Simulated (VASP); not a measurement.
# AlNi (P4/mmm) in VASP: single point with PBEsol

Aim: the single point of AlNi with PBEsol.

Everything below comes from runs of VASP 6.6.1. Logs are shortened: lines on timing, memory, paths and dates and some standing lists are left out, and cuts for length are marked.

### Step 1. The cell of the first run

Symmetry: P4/mmm, No. 123, tetragonal system. Conventional cell: a = 2.830 Å, b = 2.830 Å, c = 2.991 Å, α = 90.00°, β = 90.00°, γ = 90.00°. Al (site symmetry 4/mmm) has 8 Ni at 2.50 Å and 6 Al at 2.83 to 2.99 Å within 3.3 Å. Ni (site symmetry 4/mmm) has 8 Al at 2.50 Å and 6 Ni at 2.83 to 2.99 Å within 3.3 Å.

### Step 2. Single point, PBEsol (uniaxial strain along c: +4.5 %)

File INCAR:

```
SYSTEM = AlNi
PREC     = Accurate       ! precision mode
ENCUT    = 520            ! plane-wave cutoff, eV
EDIFF    = 1E-6           ! SCF threshold, eV
ISMEAR   = 0              ! smearing method
SIGMA    = 0.1            ! smearing width, eV
LREAL    = .False.        ! projectors in reciprocal space
LASPH    = .True.         ! aspherical terms in the spheres
NELM     = 80             ! most SCF steps
ALGO     = Fast           ! electronic algorithm
ISIF     = 2              ! what is computed and relaxed
LWAVE    = .False.        ! write WAVECAR
LCHARG   = .True.         ! write CHGCAR
GGA      = PS             ! functional
LELF     = .True.         ! ELF
LVHAR    = .True.       
NBANDS   = 14             ! bands
```

File KPOINTS:

```
Automatic mesh
0
Gamma
  18 18 18
  0 0 0
```

File POSCAR:

```
AlNi
1.0
    2.8301497342      0.0000000000      0.0000000000
    0.0000000000      2.8301497342      0.0000000000
    0.0000000000      0.0000000000      2.9911569884
Al Ni
1 1
Direct
    0.5000000000      0.5000000000      0.5000000000
    0.0000000000      0.0000000000      0.0000000000
```

Potentials or basis: VASP PAW PBE potentials, release 64 (Al, Ni).

Command:

```console
> cat potpaw_PBE.64/Al/POTCAR potpaw_PBE.64/Ni/POTCAR > POTCAR
> mpirun -np 1 vasp_std > vasp.out
```

OUTCAR:

```text
SYSTEM = AlNi
   PREC = Accurate
   ENCUT = 520
   EDIFF = 1E-6
   ISMEAR = 0
   LREAL = .False.
   LASPH = .True.
   NELM = 80
   ISIF = 2
   GGA = PS

 ion  position               nearest neighbor table
   1  0.500  0.500  0.500-   2 2.50   2 2.50   2 2.50   2 2.50   2 2.50   2 2.50   2 2.50   2 2.50

   2  0.000  0.000  0.000-   1 2.50   1 2.50   1 2.50   1 2.50   1 2.50   1 2.50   1 2.50   1 2.50

  LATTYP: Found a simple tetragonal cell.
 ALAT       =     2.8301497342
 C/A-ratio  =     1.0568900127

  Lattice vectors:

 A1 = (   2.8301497342,   0.0000000000,   0.0000000000)
 A2 = (   0.0000000000,   2.8301497342,   0.0000000000)
 A3 = (   0.0000000000,   0.0000000000,   2.9911569884)

Analysis of symmetry for initial positions (statically):
=====================================================================
 Subroutine PRICEL returns:
 Original cell was already a primitive cell.

 Routine SETGRP: Setting up the symmetry group for a
 simple tetragonal supercell.

 Subroutine GETGRP returns: Found 16 space group operations
 (whereof 16 operations were pure point group operations)
 out of a pool of 16 trial point group operations.

The static configuration has the point symmetry D_4h.

Analysis of symmetry for dynamics (positions and initial velocities):
=====================================================================
 Subroutine PRICEL returns:
 Original cell was already a primitive cell.

 Routine SETGRP: Setting up the symmetry group for a
 simple tetragonal supercell.

 Subroutine GETGRP returns: Found 16 space group operations
 (whereof 16 operations were pure point group operations)
 out of a pool of 16 trial point group operations.

The dynamic configuration has the point symmetry D_4h.

 Subroutine INISYM returns: Found 16 space group operations
 (whereof 16 operations are pure point group operations),
 and found     1 'primitive' translations

----------------------------------------------------------------------------------------

                                     Primitive cell

  volume of cell :      23.9584

  direct lattice vectors                    reciprocal lattice vectors
     2.830149734  0.000000000  0.000000000     0.353338195  0.000000000  0.000000000
     0.000000000  2.830149734  0.000000000     0.000000000  0.353338195  0.000000000
     0.000000000  0.000000000  2.991156988     0.000000000  0.000000000  0.334318795

  length of vectors
     2.830149734  2.830149734  2.991156988     0.353338195  0.353338195  0.334318795

[... 92 lines left out ...]
   NUPDOWN=      -1.0000    fix difference up-down
   EMIN   =  10.00;   EMAX   =-10.00  energy-range for DOS
   EFERMI =   0.00;   METHOD = LEGACY
   ISMEAR =     0;   SIGMA  =   0.10  broadening in eV -4-tet -1-fermi 0-gaus
   EFERMI_NEDOS =   21; number of points for ismear=-14 and -15
   IALGO  =     68    algorithm
   IMIX   =      4    mixing-type and parameters
     AMIX     =   0.40;   BMIX     =  1.00
     AMIX_MAG =   1.60;   BMIX_MAG =  1.00
  volume/ion in A,a.u.               =      11.98        80.84
  Fermi-wavevector in a.u.,A,eV,Ry     =   1.335273  2.523299 24.258547  1.782953
  Thomas-Fermi vector in A             =   2.463990
   LORBIT       =      0    0 simple, 1 ext, 2 COOP (PROOUT), +10 PAW based schemes
   GGA     = PS    functional components
   LHFCALC =     F    Hartree Fock is set to
   AEXX    =    0.0000 exact exchange contribution
   IVDW    =     0    specifies the selected vdW correction
   LEPSILON=     F    determine dielectric tensor
   LRPA    =     F    only Hartree local field effects (RPA)
 non-spin polarized calculation
 RMM-DIIS sequential band-by-band and
 Gauss-broadening in eV      SIGMA  =   0.10
  energy-cutoff  :      520.00
  volume of cell :       23.96
 maximum number of plane-waves:       663
 NGX is ok and might be reduce to    24

 number of electron      12.9999990 magnetization

 Free energy of the ion-electron system (eV)
  ---------------------------------------------------
  ext. energy  EPLUGINS =         0.00000000
  ---------------------------------------------------
  free energy    TOTEN  =       -11.57369538 eV

  energy without entropy =      -11.57035181  energy(sigma->0) =      -11.57202359

 E-fermi :   9.8710     XC(G=0): -12.1567

 val. band max:        9.8553545799   @ k =   0.5000   0.5000   0.2778
 cond. band min:       9.8761546026   @ k =   0.2222   0.1111   0.3333
 fundamental gap:      0.0208000227
 Fermi energy:         9.8710125625

 k-point     1 :       0.0000    0.0000    0.0000
  band No.  band energies     occupation
      1      -1.2477      2.00000
      2       6.6125      2.00000
      3       6.6664      2.00000
      4       8.2929      2.00000
      5       8.2929      2.00000
      6       8.4403      2.00000
      7      14.0953      0.00000
      8      16.0293      0.00000
      9      16.0293      0.00000
     10      17.6495      0.00000
     11      18.2318      0.00000
     12      23.7085      0.00000
     13      30.3743      0.00000
     14      30.3743      0.00000
[... 377 lines left out ...]
      1       1.0329      2.00000
      2       5.7768      2.00000
      3       7.0376      2.00000
      4       7.6316      2.00000
      5       7.8178      2.00000
      6       8.2685      2.00000
      7      10.0072      0.05402
      8      16.0164      0.00000
      9      16.9263      0.00000
     10      18.8966      0.00000
     11      22.3735      0.00000
     12      22.8849      0.00000
     13      24.0405      0.00000
     14      26.3736      0.00000

 [... further k-points ...]

------------------------ aborting loop because EDIFF is reached ----------------------------------------

  FORCE on cell =-STRESS in cart. coord.  units (eV):
  Direction    XX          YY          ZZ          XY          YZ          ZX
  --------------------------------------------------------------------------------------
  -------------------------------------------------------------------------------------
  Total       -0.2940488     -0.2940488     -0.8097708      0.0000000     -0.0000000      0.0000000
  in kB      -19.6640056    -19.6640056    -54.1520226      0.0000000     -0.0000000      0.0000000
  external PRESSURE =     -31.1600113 kB  Pullay stress =       0.0000000 kB

 VOLUME and BASIS-vectors are now :
 -----------------------------------------------------------------------------
  energy-cutoff  :      520.00
  volume of cell :       23.96
      direct lattice vectors                 reciprocal lattice vectors
     2.830149734  0.000000000  0.000000000     0.353338195  0.000000000  0.000000000
     0.000000000  2.830149734  0.000000000     0.000000000  0.353338195  0.000000000
     0.000000000  0.000000000  2.991156988     0.000000000  0.000000000  0.334318795

 POSITION                                       TOTAL-FORCE (eV/Angst)
 -----------------------------------------------------------------------------------
      1.41507      1.41507      1.49558         0.000000      0.000000      0.000000
      0.00000      0.00000      0.00000         0.000000      0.000000      0.000000
 -----------------------------------------------------------------------------------
    total drift:                               -0.000000      0.000000      0.000000

  FREE ENERGIE OF THE ION-ELECTRON SYSTEM (eV)
  ---------------------------------------------------
  free  energy   TOTEN  =       -11.5736953775 eV

  energy  without entropy=      -11.5703518121  energy(sigma->0) =      -11.57202359
```

stdout:

```text
POSCAR found type information on POSCAR AlNi
 POSCAR found :  2 types and       2 ions
 scaLAPACK will be used
 -----------------------------------------------------------------------------
|                                                                             |
|                                                                             |
|     You enforced a specific xc type in the INCAR file but a different       |
|     I HOPE YOU KNOW WHAT YOU ARE DOING!                                     |
|                                                                             |
 -----------------------------------------------------------------------------

 LDA part: xc-table for (Slater+PW92), standard interpolation
 POSCAR, INCAR and KPOINTS ok, starting setup
 FFT: planning ... GRIDC
 FFT: planning ... GRID_SOFT
 FFT: planning ... GRID
 WAVECAR not read
 entering main loop
WARNING in EDDRMM: call to ZHEGV failed, returncode =   8  4     13
WARNING in EDDRMM: call to ZHEGV failed, returncode =   8  4     13
WARNING in EDDRMM: call to ZHEGV failed, returncode =   6  3     13
```

Run time: 80 s. Hardware: 1 thread of Intel Xeon Platinum 8488C (Sapphire Rapids), shared host; peak memory 0.29 GiB.

What came out:

- Free energy: -11.5737 eV
- Pressure: -3.1 GPa
- Band gap on the k mesh: zero (an odd number of electrons rules out a gap without spin polarisation)

Stress tensor (GPa, compression positive):
```
-1.97  0.00  0.00
 0.00 -1.97  0.00
 0.00  0.00 -5.42
```

Caveat: the cell differs from its parent crystal (uniaxial strain along c: +4.5 %); the cell stands under tension; the PAW data sets were made with another functional, which shifts forces and pressure a little. Spin polarisation is off, so any magnetic state and its effect on volume and gap are missing.

The gap in the log of VASP goes by the Fermi energy; the results here count the filled bands.